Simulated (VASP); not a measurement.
# MoH2 (P4/mmm) in VASP: single point with PBE

Aim: the single point of MoH2 with PBE.

Program: VASP 6.6.1. These are calculated values, not measurements. Logs are shortened: lines on timing, memory, paths and dates and some standing lists are left out, and cuts for length are marked.

## 1. The cell of the first run

The structure is tetragonal, space group P4/mmm (No. 123). Conventional cell: a = 2.587 Å, b = 2.587 Å, c = 3.740 Å, α = 90.00°, β = 90.00°, γ = 90.00°. H (site symmetry 4mm) has 2 H at 1.78 to 1.96 Å and 4 Mo at 2.08 Å within 2.4 Å. Mo (site symmetry 4/mmm) has 8 H at 2.08 Å and 4 Mo at 2.59 Å within 2.7 Å.

The cell was generated, and may not be a known phase.

## 2. Single point, PBE, collinear spin

File INCAR:

```
SYSTEM = MoH2
ALGO = Normal ; EDIFF = 1E-6
ENCUT = 500 ; GGA = PE
GGA_COMPAT = .FALSE. ; ISIF = 2
ISMEAR = 0 ; ISPIN = 2
LASPH = .TRUE. ; LCHARG = .FALSE.
LMAXMIX = 4 ; LORBIT = 11
LREAL = .FALSE. ; LWAVE = .FALSE.
MAGMOM = 0 0 1 ; NBANDS = 19
NELM = 200 ; PREC = Accurate
SIGMA = 0.1
```

File KPOINTS:

```
k-points
0
G
  6 6 4
  0 0 0
```

File POSCAR:

```
MoH2
1.0
    2.5872655936      0.0000000000      0.0000000000
    0.0000000000      2.5872655936      0.0000000000
    0.0000000000      0.0000000000      3.7402595480
H Mo
2 1
Direct
    0.5000000000      0.5000000000      0.2623431320
    0.5000000000      0.5000000000      0.7376568680
    0.0000000000      0.0000000000      0.0000000000
```

Potentials or basis: VASP PAW PBE potentials, release 64 (H, Mo_sv).

The run is started by

```sh
$ cat potpaw_PBE.64/H/POTCAR potpaw_PBE.64/Mo_sv/POTCAR > POTCAR
$ mpirun -np 1 vasp_std > vasp.out
```

OUTCAR:

```text
SYSTEM = MoH2
   EDIFF = 1E-6
   ENCUT = 500
   GGA = PE
   ISIF = 2
   ISMEAR = 0
   ISPIN = 2
   LASPH = .TRUE.
   LORBIT = 11
   LREAL = .FALSE.
   NELM = 200
   PREC = Accurate

 ion  position               nearest neighbor table
   1  0.500  0.500  0.262-   3 2.08   3 2.08   3 2.08   3 2.08
   2  0.500  0.500  0.738-   3 2.08   3 2.08   3 2.08   3 2.08
   3  0.000  0.000  0.000-   1 2.08   2 2.08   1 2.08   2 2.08   1 2.08   2 2.08   1 2.08   2 2.08

  LATTYP: Found a simple tetragonal cell.
 ALAT       =     2.5872655936
 C/A-ratio  =     1.4456418998

  Lattice vectors:

 A1 = (   2.5872655936,   0.0000000000,   0.0000000000)
 A2 = (   0.0000000000,   2.5872655936,   0.0000000000)
 A3 = (   0.0000000000,   0.0000000000,   3.7402595480)

Analysis of symmetry for initial positions (statically):
=====================================================================
 Subroutine PRICEL returns:
 Original cell was already a primitive cell.

 Routine SETGRP: Setting up the symmetry group for a
 simple tetragonal supercell.

 Subroutine GETGRP returns: Found 16 space group operations
 (whereof 16 operations were pure point group operations)
 out of a pool of 16 trial point group operations.

The static configuration has the point symmetry D_4h.

Analysis of symmetry for dynamics (positions and initial velocities):
=====================================================================
 Subroutine PRICEL returns:
 Original cell was already a primitive cell.

 Routine SETGRP: Setting up the symmetry group for a
 simple tetragonal supercell.

 Subroutine GETGRP returns: Found 16 space group operations
 (whereof 16 operations were pure point group operations)
 out of a pool of 16 trial point group operations.

The dynamic configuration has the point symmetry D_4h.

Analysis of structural, dynamic, and magnetic symmetry:
=====================================================================
 Subroutine PRICEL returns:
 Original cell was already a primitive cell.

 Routine SETGRP: Setting up the symmetry group for a
 simple tetragonal supercell.

 Subroutine GETGRP returns: Found 16 space group operations
 (whereof 16 operations were pure point group operations)
 out of a pool of 16 trial point group operations.

The overall configuration has the point symmetry D_4h.

 Subroutine INISYM returns: Found 16 space group operations
 (whereof 16 operations are pure point group operations),
 and found     1 'primitive' translations

----------------------------------------------------------------------------------------

                                     Primitive cell

  volume of cell :      25.0371

  direct lattice vectors                    reciprocal lattice vectors
     2.587265594  0.000000000  0.000000000     0.386508444  0.000000000  0.000000000
     0.000000000  2.587265594  0.000000000     0.000000000  0.386508444  0.000000000
     0.000000000  0.000000000  3.740259548     0.000000000  0.000000000  0.267361125

  length of vectors
     2.587265594  2.587265594  3.740259548     0.386508444  0.386508444  0.267361125

  position of ions in fractional coordinates (direct lattice)
     0.500000000  0.500000000  0.262343132
     0.500000000  0.500000000  0.737656868
     0.000000000  0.000000000  0.000000000

  ion indices of the primitive-cell ions
   primitive index   ion index
                 1           1
                 2           2
                 3           3

----------------------------------------------------------------------------------------

 KPOINTS: k-points

Automatic generation of k-mesh.
 Grid dimensions read from file:
 generate k-points for:    6    6    4

 Generating k-lattice:

  Cartesian coordinates                     Fractional coordinates (reciprocal lattice)
     0.064418074  0.000000000  0.000000000     0.166666667  0.000000000  0.000000000
     0.000000000  0.064418074  0.000000000     0.000000000  0.166666667  0.000000000
     0.000000000  0.000000000  0.066840281     0.000000000  0.000000000  0.250000000

  Length of vectors
     0.064418074  0.064418074  0.066840281

  Shift w.r.t. Gamma in fractional coordinates (k-lattice)
     0.000000000  0.000000000  0.000000000

 Subroutine IBZKPT returns following result:
 ===========================================

 Found     30 irreducible k-points:

 Following reciprocal coordinates:
            Coordinates               Weight
  0.000000  0.000000  0.000000      1.000000
  0.166667  0.000000  0.000000      4.000000
  0.333333  0.000000  0.000000      4.000000
  0.500000  0.000000  0.000000      2.000000
  0.166667  0.166667  0.000000      4.000000
  0.333333  0.166667  0.000000      8.000000
[... 16 lines left out ...]
  0.333333  0.000000  0.500000      4.000000
  0.500000  0.000000  0.500000      2.000000
 [... further k-points ...]
   k-points           NKPTS =     30   k-points in BZ     NKDIM =     30   number of bands    NBANDS=     19
   number of dos      NEDOS =    301   number of ions     NIONS =      3
   total plane-waves  NPLWV =  11200
   dimension x,y,z NGX =    20 NGY =   20 NGZ =   28
   dimension x,y,z NGXF=    40 NGYF=   40 NGZF=   56
   ions per type =               2   1
   NGX,Y,Z   is equivalent  to a cutoff of  12.85, 12.85, 12.45 a.u.
   NGXF,Y,Z  is equivalent  to a cutoff of  25.70, 25.70, 24.89 a.u.
 SYSTEM =  MoH2
   PREC   = accura    normal or accurate (medium, high low for compatibility)
   ISTART =      0    job   : 0-new  1-cont  2-samecut
   ICHARG =      2    charge: 1-file 2-atom 10-const
   ISPIN  =      2    spin polarized calculation?
   LNONCOLLINEAR =      F non collinear calculations
   LSORBIT =      F    spin-orbit coupling
   LASPH  =      T    aspherical Exc in radial PAW
   ENCUT  =  500.0 eV  36.75 Ry    6.06 a.u.   4.72  4.72  6.82*2*pi/ulx,y,z
   NELM   =    200;   NELMIN=  2; NELMDL= -5     # of ELM steps
   EDIFF  = 0.1E-05   stopping-criterion for ELM
   LREAL  =      F    real-space projection
   EDIFFG = 0.1E-04   stopping-criterion for IOM
   NSW    =      0    number of steps for IOM
   IBRION =     -1    ionic relax: 0-MD 1-quasi-New 2-CG
   NFREE  =      0    steps in history (QN), initial steepest desc. (CG)
   ISIF   =      2    stress and relaxation
   ISYM   =      2    0-nonsym 1-usesym 2-fastsym
   POTIM  = 0.5000    time-step for ionic-motion
   TEBEG  =    0.0;   TEEND  =   0.0 temperature during run
   PSTRESS=    0.0 pullay stress
   NELECT =      16.0000    total number of electrons
   NUPDOWN=      -1.0000    fix difference up-down
   EMIN   =  10.00;   EMAX   =-10.00  energy-range for DOS
   EFERMI =   0.00;   METHOD = LEGACY
   ISMEAR =     0;   SIGMA  =   0.10  broadening in eV -4-tet -1-fermi 0-gaus
   EFERMI_NEDOS =   21; number of points for ismear=-14 and -15
   IALGO  =     38    algorithm
   IMIX   =      4    mixing-type and parameters
     AMIX     =   0.40;   BMIX     =  1.00
     AMIX_MAG =   1.60;   BMIX_MAG =  1.00
  volume/ion in A,a.u.               =       8.35        56.32
  Fermi-wavevector in a.u.,A,eV,Ry     =   1.410112  2.664725 27.054035  1.988415
  Thomas-Fermi vector in A             =   2.532099
   LORBIT       =     11    0 simple, 1 ext, 2 COOP (PROOUT), +10 PAW based schemes
   GGA     = PE    functional components
   LHFCALC =     F    Hartree Fock is set to
   AEXX    =    0.0000 exact exchange contribution
   IVDW    =     0    specifies the selected vdW correction
   LEPSILON=     F    determine dielectric tensor
   LRPA    =     F    only Hartree local field effects (RPA)
 spin polarized calculation
 Gauss-broadening in eV      SIGMA  =   0.10
  energy-cutoff  :      500.00
  volume of cell :       25.04
 maximum number of plane-waves:       665
 NGX is ok and might be reduce to    20

 number of electron      16.0000000 magnetization       0.0010859

 Free energy of the ion-electron system (eV)
  ---------------------------------------------------
  ext. energy  EPLUGINS =         0.00000000
  ---------------------------------------------------
  free energy    TOTEN  =       -15.77418717 eV

  energy without entropy =      -15.76455007  energy(sigma->0) =      -15.76936862

 E-fermi :   8.3786     XC(G=0): -11.6812

 val. band max:        8.2543247300   @ k =   0.3333   0.3333   0.2500
 cond. band min:       8.4124651904   @ k =   0.1667   0.1667   0.2500
 fundamental gap:      0.1581404604
 Fermi energy:         8.3786039255

 spin component 1

 k-point     1 :       0.0000    0.0000    0.0000
  band No.  band energies     occupation
      1     -53.4255      1.00000
      2     -27.2884      1.00000
      3     -26.8103      1.00000
      4     -26.8103      1.00000
      5      -2.3075      1.00000
      6       3.4655      1.00000
[... 11 lines left out ...]
     18      28.4888      0.00000
     19      31.3066      0.00000

 k-point     2 :       0.1667    0.0000    0.0000
  band No.  band energies     occupation
      1     -53.3728      1.00000
      2     -27.2380      1.00000
      3     -27.2308      1.00000
      4     -26.7731      1.00000
      5      -1.5580      1.00000
      6       4.0272      1.00000
[... 11 lines left out ...]
     18      28.1021      0.00000
     19      32.7870      0.00000

 k-point     3 :       0.3333    0.0000    0.0000
  band No.  band energies     occupation
      1     -53.2656      1.00000
      2     -28.0194      1.00000
      3     -27.1356      1.00000
      4     -26.6980      1.00000
      5       0.2425      1.00000
      6       3.2908      1.00000
[... 434 lines left out ...]
      1     -53.2639      1.00000
      2     -28.0140      1.00000
      3     -27.1724      1.00000
      4     -26.6966      1.00000
      5       0.8771      1.00000
      6       2.0397      1.00000
[... 11 lines left out ...]
     18      29.2710      0.00000
     19      31.1215      0.00000

 k-point    24 :       0.5000    0.0000    0.5000
  band No.  band energies     occupation
      1     -53.2094      1.00000
      2     -28.3852      1.00000
      3     -27.1177      1.00000
      4     -26.6587      1.00000
      5       0.6101      1.00000
      6       3.9447      1.00000
[... 11 lines left out ...]
     18      27.2744      0.00000
     19      35.3443      0.00000

 [... further k-points ...]

 spin component 2

 k-point     1 :       0.0000    0.0000    0.0000
  band No.  band energies     occupation
      1     -53.4248      1.00000
      2     -27.2874      1.00000
      3     -26.8096      1.00000
      4     -26.8096      1.00000
      5      -2.3074      1.00000
      6       3.4659      1.00000
[... 11 lines left out ...]
     18      28.4891      0.00000
     19      31.3069      0.00000

 k-point     2 :       0.1667    0.0000    0.0000
  band No.  band energies     occupation
      1     -53.3721      1.00000
      2     -27.2370      1.00000
      3     -27.2301      1.00000
      4     -26.7725      1.00000
      5      -1.5579      1.00000
      6       4.0276      1.00000
[... 11 lines left out ...]
     18      28.1028      0.00000
     19      32.7873      0.00000

 k-point     3 :       0.3333    0.0000    0.0000
  band No.  band energies     occupation
      1     -53.2649      1.00000
      2     -28.0188      1.00000
      3     -27.1346      1.00000
      4     -26.6974      1.00000
      5       0.2426      1.00000
      6       3.2914      1.00000
[... 434 lines left out ...]
      1     -53.2632      1.00000
      2     -28.0134      1.00000
      3     -27.1715      1.00000
      4     -26.6959      1.00000
      5       0.8774      1.00000
      6       2.0398      1.00000
[... 11 lines left out ...]
     18      29.2713      0.00000
     19      31.1226      0.00000

 k-point    24 :       0.5000    0.0000    0.5000
  band No.  band energies     occupation
      1     -53.2087      1.00000
      2     -28.3846      1.00000
      3     -27.1167      1.00000
      4     -26.6580      1.00000
      5       0.6105      1.00000
      6       3.9447      1.00000
[... 11 lines left out ...]
     18      27.2748      0.00000
     19      35.3446      0.00000

 [... further k-points ...]

------------------------ aborting loop because EDIFF is reached ----------------------------------------

  FORCE on cell =-STRESS in cart. coord.  units (eV):
  Direction    XX          YY          ZZ          XY          YZ          ZX
  --------------------------------------------------------------------------------------
  -------------------------------------------------------------------------------------
  Total        0.0378655      0.0378655     -0.0152113      0.0000000      0.0000000      0.0000000
  in kB        2.4230946      2.4230946     -0.9734047      0.0000000      0.0000000      0.0000000
  external PRESSURE =       1.2909282 kB  Pullay stress =       0.0000000 kB

 VOLUME and BASIS-vectors are now :
 -----------------------------------------------------------------------------
  energy-cutoff  :      500.00
  volume of cell :       25.04
      direct lattice vectors                 reciprocal lattice vectors
     2.587265594  0.000000000  0.000000000     0.386508444  0.000000000  0.000000000
     0.000000000  2.587265594  0.000000000     0.000000000  0.386508444  0.000000000
     0.000000000  0.000000000  3.740259548     0.000000000  0.000000000  0.267361125

 POSITION                                       TOTAL-FORCE (eV/Angst)
 -----------------------------------------------------------------------------------
      1.29363      1.29363      0.98123         0.000000      0.000000      0.005336
      1.29363      1.29363      2.75903         0.000000     -0.000000     -0.005336
      0.00000      0.00000      0.00000         0.000000      0.000000     -0.000000
 -----------------------------------------------------------------------------------
    total drift:                               -0.000000      0.000000     -0.000000

  FREE ENERGIE OF THE ION-ELECTRON SYSTEM (eV)
  ---------------------------------------------------
  free  energy   TOTEN  =       -15.7741871716 eV

  energy  without entropy=      -15.7645500681  energy(sigma->0) =      -15.76936862

 total charge

# of ion       s       p       d       tot
------------------------------------------
    1        0.491   0.021   0.000   0.512
    2        0.491   0.021   0.000   0.512
    3        2.320   6.141   4.096  12.557
--------------------------------------------------
tot          3.302   6.183   4.096  13.581

 magnetization (x)

# of ion       s       p       d       tot
------------------------------------------
    1       -0.000   0.000   0.000  -0.000
    2       -0.000   0.000   0.000  -0.000
    3        0.000   0.000   0.001   0.001
--------------------------------------------------
tot         -0.000   0.000   0.001   0.001
```

Wall time 27 s (1 thread of Intel Xeon 8481C, shared host); peak memory 0.15 GiB.

Results:

- Free energy: -15.7742 eV
- Pressure: 0.1 GPa
- Largest force: 0.005 eV/Å
- Band gap on the k mesh: zero (filled and empty bands overlap)
- Net moment: 0.00 μB per cell
- Valence electrons inside the program's atomic spheres: H 0.51; Mo 12.56

Forces in eV/Å, atoms in the order of the input:
```
H    0.000  0.000  0.005
H    0.000  0.000 -0.005
Mo   0.000  0.000  0.000
```

Caveat: the k points lie up to 0.42 Å⁻¹ apart, too coarse for converged energies and pressures of a metal.

The gap in the log of VASP goes by the Fermi energy; the results here count the filled bands.